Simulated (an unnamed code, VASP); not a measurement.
WCl2F4 in VASP and in the unnamed code

```xyz
14
Lattice="6.0000 0.0000 0.0000 0.0000 6.0000 0.0000 0.0000 0.0000 6.4200" Properties=species:S:1:pos:R:3 pbc="T T T"
W     3.0000    3.0000    3.2100
W     0.0000    0.0000    0.0000
Cl    1.3950    4.6050    3.2100
Cl    4.6050    1.3950    3.2100
Cl    1.6050    1.6050    0.0000
Cl    4.3950    4.3950    0.0000
F     3.0000    3.0000    5.0590
F     3.0000    3.0000    1.3610
F     4.3080    4.3080    3.2100
F     1.6920    1.6920    3.2100
F     0.0000    0.0000    4.5710
F     0.0000    0.0000    1.8490
F     1.3080    4.6920    0.0000
F     4.6920    1.3080    0.0000
```

Alike in both runs: task relaxation of cell and atoms; functional PBE; k mesh 2 × 2 × 2; occupations gaussian, width 0.15 eV; no spin polarisation.

```csv
,VASP,unnamed code
version,VASP 6.6.1,unnamed code
potentials or method,"VASP PAW PBE potentials, release 64 (W_sv, Cl, F), cutoff 600 eV","scalar-relativistic, plane waves, PAW"
valence electrons in the cell,112,112
```

VASP gave:

* gap on the k mesh at the Fermi level, each at its own relaxed structure (eV): 3.05
* relaxed volume (Å³/atom): 23.91
* relaxed length of the cell vector where the two differ most in proportion (Å): 7.361

Problem. What did the unnamed code give for the same quantities?

Solution. gap on the k mesh at the Fermi level, each at its own relaxed structure (eV): 3.07; relaxed volume (Å³/atom): 24.07; relaxed length of the cell vector where the two differ most in proportion (Å): 7.420.

The k mesh is coarse, so the values compare programs but aren't converged. Neither program's run includes spin-orbit coupling. Noted on VASP's run: the volume moved by over 15 %.

How long it took:

|  | VASP | unnamed code |
| --- | --- | --- |
| wall time | not given | 67 s |
| run on | 1 core | 1 thread |
| processor | Intel Xeon 8259CL | Arm Neoverse V1 |
| launch command | `mpirun -np 1 vasp_std > vasp.out` | `dft run input.yaml --threads 1 --pin off --max-ram 2560MiB --backend cpu --events-out ev --progress --plain --runs-dir out` |

Each time is that of a single run on a host shared with other jobs, which can slow it. The unnamed code's time covers its whole relaxation, of 9 steps. The unnamed code was a development build.
